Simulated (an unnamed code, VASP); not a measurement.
**Zr2Pb3C3: VASP beside the unnamed code**

INCAR

```
SYSTEM = Zr2Pb3C3
PREC = Accurate
ENCUT = 600
EDIFF = 1E-6
ISMEAR = 0
SIGMA = 0.2
LREAL = .False.
LASPH = .True.
NELM = 120
ALGO = Normal
ISIF = 2
LWAVE = .False.
LCHARG = .False.
GGA = PE
NBANDS = 49
GGA_COMPAT = .False.
```

File KPOINTS:

```
Automatic mesh
0
Gamma
  6 3 3
  0 0 0
```

The input POSCAR:

```
Zr2Pb3C3
1.0
    0.0000000000      0.0000000000      3.9391152197
    7.5130787691      0.0000000000      0.0000000000
   -3.7565393846      6.5065170746      0.0000000000
Zr Pb C
2 3 3
Direct
    0.0000000000      0.3333333333      0.6666666667
    0.0000000000      0.6666666667      0.3333333333
    0.5000000000      0.5000000000      1.0000000000
    0.5000000000      0.0000000000      0.5000000000
    0.5000000000      0.5000000000      0.5000000000
    0.5000000000      0.0000000000      0.0000000000
    0.1669669468      0.0000000000      0.0000000000
    0.8330330532      0.0000000000      0.0000000000
```

Input for the unnamed code:

```yaml
crystal:
  lattice:
    - [0.0, 0.0, 3.9391152197]
    - [7.5130787691, 0.0, 0.0]
    - [-3.7565393846, 6.5065170746, 0.0]
  atoms:
    - { symbol: Zr, position: [0.0, 0.3333333333, 0.6666666667] }
    - { symbol: Zr, position: [0.0, 0.6666666667, 0.3333333333] }
    - { symbol: Pb, position: [0.5, 0.5, 1.0] }
    - { symbol: Pb, position: [0.5, 0.0, 0.5] }
    - { symbol: Pb, position: [0.5, 0.5, 0.5] }
    - { symbol: C, position: [0.5, 0.0, 0.0] }
    - { symbol: C, position: [0.1669669468, 0.0, 0.0] }
    - { symbol: C, position: [0.8330330532, 0.0, 0.0] }
basis:
  ecutwfc: 420
kpoints:
  mp_grid: { grid: [6, 3, 3] }
hamiltonian:
  xc: pbe
scf:
  occupations: { method: gaussian, width: 0.2 }
  lower_state_search: "off"
output:
  forces: true
  stress: true
  eigenvalues: true
```

Alike in both runs: task single point; functional PBE; k mesh 6 × 3 × 3; occupations gaussian, width 0.2 eV; no spin polarisation.

|  | VASP | unnamed code |
| --- | --- | --- |
| version | VASP 6.6.1 | unnamed code |
| potentials or method | VASP PAW PBE potentials, release 64 (Zr_sv, Pb_d, C) | scalar-relativistic, plane waves, PAW |
| plane-wave cutoff (eV) | 600 | 420 |
| valence electrons in the cell | 78 | 78 |

|  | VASP | unnamed code | unnamed code less VASP |
| --- | --- | --- | --- |
| gap on the k mesh at the Fermi level (eV) | none | none | - |
| pressure (GPa) | 0.0 | 0.0 | +0.05 |
| traceless stress, the component that is largest in VASP (GPa) | -1.78 | -1.73 | +0.040 |
| rms of the force components (eV/Å) | 0.006 | 0.007 | +0.0002 |

Atom by atom the forces differ by 0.000 eV/Å (rms over components). A gap of «none» marks a metal or a gap that the smearing closes.

Neither program's run includes spin-orbit coupling.

Time and hardware:

|  | VASP | unnamed code |
| --- | --- | --- |
| wall time | not given | 5.7 s |
| run on | 1 core | 1 thread |
| processor | Intel Xeon 8259CL | Intel Xeon Platinum 8488C (Sapphire Rapids) |
| launch command | `mpirun -np 1 vasp_std > vasp.out` | `dft run input.yaml --threads 1 --pin off --max-ram 2560MiB --backend cpu --events-out ev --progress --plain --runs-dir out` |

Each run was timed once on a shared host, so it is rough. A time includes anything else that the run computed. The unnamed code was a development build.
